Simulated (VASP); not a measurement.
# Li3GeN2: single point with PBE

Li3GeN2:

```
Li Ge N
1.0
     3.78996    0.00000    0.00000
     0.00000    3.78996    0.00000
     0.00000    0.00000    8.44579
Li Ge N
3 1 2
Direct
  0.50000 0.50000 0.00000
  0.50000 0.50000 0.37753
  0.50000 0.50000 0.62247
  0.00000 0.00000 0.50000
  0.50000 0.00000 0.50000
  0.00000 0.50000 0.50000
```

The cell was generated, and may not be a known phase.

```yaml
Program: VASP 6.6.1
Task: single point
Functional: PBE
Potentials_or_basis: VASP PAW PBE potentials, release 64 (Li_sv, Ge_d, N)
Cutoff: 750 eV
k_mesh: 5 × 5 × 2
Occupations: gaussian, width 0.2 eV
Spin: no spin polarisation
```

```
Pressure               : 0.3 GPa
Largest force          : 0.069 eV/Å
Band gap on the k mesh : zero (an odd number of electrons rules out a gap without spin polarisation)
```

Forces in eV/Å, atoms in the order of the input:
```
Li   0.000  0.000  0.000
Li   0.000  0.000  0.069
Li   0.000  0.000 -0.069
Ge   0.000  0.000  0.000
N    0.000  0.000  0.000
N    0.000  0.000  0.000
```

Levels at points of the mesh, in eV from the Fermi level:
```csv
k point,band 15,band 16,band 17,band 18,band 19,band 20
"(0.00, 0.00, 0.00)",-0.95,-0.73,-0.73,-0.72,0.87,3.84
"(0.00, 0.00, 0.50)",-1.36,-0.72,-0.72,-0.72,0.39,4.45
```

It took 120 s on 1 thread of Intel Xeon 8481C, on a shared host, peak memory 0.33 GiB.

Caveat: the k points lie up to 0.37 Å⁻¹ apart, too coarse for converged energies and pressures of a metal; an odd number of electrons without spin polarisation forces a metal; a magnetic or distorted state may lie lower.
